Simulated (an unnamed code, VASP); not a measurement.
# One calculation of Ca3H, two programs

Contents of INCAR:

```
PREC = Accurate
ENCUT = 600
EDIFF = 1E-7
ISMEAR = 0
SIGMA = 0.1
LREAL = F
LASPH = T
NELM = 100
ALGO = Normal
ISIF = 3
LWAVE = F
LCHARG = F
GGA = PE
IBRION = 2
NSW = 90
EDIFFG = -0.04
```

Contents of KPOINTS:

```
Automatic mesh
0
Gamma
  4 4 4
```

Contents of POSCAR:

```
Ca3H
1.0
    0.0000000000      3.6956341500      3.6956341500
    3.6956341500      0.0000000000      3.6956341500
    3.6956341500      3.6956341500      0.0000000000
Ca H
3 1
Direct
    0.5000000000      0.5000000000      0.5000000000
    0.2500000000      0.2500000000      0.2500000000
    0.7500000000      0.7500000000      0.7500000000
    0.0000000000      0.0000000000      0.0000000000
```

Input for the unnamed code:

```yaml
crystal:
  lattice:
    - [0.0, 3.69563415, 3.69563415]
    - [3.69563415, 0.0, 3.69563415]
    - [3.69563415, 3.69563415, 0.0]
  atoms:
    - { symbol: Ca, position: [0.5, 0.5, 0.5] }
    - { symbol: Ca, position: [0.25, 0.25, 0.25] }
    - { symbol: Ca, position: [0.75, 0.75, 0.75] }
    - { symbol: H, position: [0.0, 0.0, 0.0] }
basis:
  ecutwfc: 420
kpoints:
  mp_grid: { grid: [4, 4, 4] }
hamiltonian:
  xc: pbe
scf:
  occupations: { method: gaussian, width: 0.1 }
  lower_state_search: "off"
output:
  forces: true
  stress: true
  eigenvalues: true
relax:
  adjacent_minimum: "off"
  f_tol: 0.04
  max_steps: 70
  cell: { stress_tol: 0.4 }
```

Change from the starting cell: species swapped into the PrMg3 type (Fm-3m, No. 225).

Alike in both runs: task relaxation of cell and atoms; functional PBE; k mesh 4 × 4 × 4; occupations gaussian, width 0.1 eV; no spin polarisation.

|  | VASP | unnamed code |
| --- | --- | --- |
| version | VASP 6.6.1 | unnamed code |
| potentials or method | VASP PAW PBE potentials, release 64 (Ca_sv, H), cutoff 600 eV | scalar-relativistic, plane waves, PAW |
| valence electrons in the cell | 31 | 31 |

```csv
,VASP,unnamed code,unnamed code less VASP
"gap on the k mesh at the Fermi level, each at its own relaxed structure (eV)",none,none,-
relaxed volume (Å³/atom),35.36,34.99,-0.373
relaxed length of the cell vector where the two differ most in proportion (Å),5.848,5.828,-0.0206
```

A gap of «none» marks a metal or a gap that the smearing closes.

The k mesh is coarse, so the values compare programs but aren't converged. Noted on VASP's run: the volume moved by over 15 %.

Cost of the runs:

- unnamed code: 4.7 s of wall time on 1 thread of an Arm Neoverse V2, started by `dft run input.yaml --threads 1 --pin off --max-ram 2048MiB --backend cpu --events-out ev --progress --plain --runs-dir out`.

Each time is that of a single run on a host shared with other jobs, which can slow it. The unnamed code's time covers its whole relaxation, of 5 steps. The unnamed code was a development build. These times show the scale of the cost.
